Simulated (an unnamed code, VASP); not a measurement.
# One calculation of CsCl, two programs

```
CELL_PARAMETERS angstrom
4.32915 0.00000 0.00000
0.00000 4.32915 0.00000
0.00000 0.00000 4.01992
ATOMIC_POSITIONS crystal
Cs 0.00000 0.00000 0.00000
Cl 0.50000 0.50000 0.50000
```

Change from the starting cell: strain +0.050 along x and y, -0.025 along z, atoms carried along.

Alike in both runs: task single point; functional PBE; k mesh 6 × 6 × 6; occupations gaussian, width 0.05 eV; no spin polarisation.

|  | VASP | unnamed code |
| --- | --- | --- |
| version | VASP 6.6.1 | unnamed code |
| potentials or method | VASP PAW PBE potentials, release 64 (Cs_sv, Cl), cutoff 500 eV | scalar-relativistic, plane waves, PAW |
| valence electrons in the cell | 16 | 16 |

The unnamed code gave:

- gap on the k mesh at the Fermi level (eV): 4.74
- least direct gap on the mesh (eV): 4.74
- pressure (GPa): -0.2
- traceless stress, the component that is largest in VASP (GPa): 1.35

Problem. Which values does VASP return?

Solution. gap on the k mesh at the Fermi level (eV): 4.73; least direct gap on the mesh (eV): 4.73; pressure (GPa): -0.2; traceless stress, the component that is largest in VASP (GPa): 1.35.

With one functional, cell and mesh, what is left measures potentials, basis and numerics.

Spin-orbit coupling is off throughout.

Run times:

|  | VASP | unnamed code |
| --- | --- | --- |
| wall time | not given | 2.8 s |
| run on | 1 core | 1 thread |
| processor | Intel Xeon 8259CL | Arm Neoverse V1 |
| launch command | `mpirun -np 1 vasp_std > vasp.out` | `dft run input.yaml --threads 1 --pin off --max-ram 2560MiB --backend cpu --events-out ev --progress --plain --runs-dir out` |

Each run was timed once on a shared host, so it is rough. A time includes anything else that the run computed. The unnamed code was a development build.
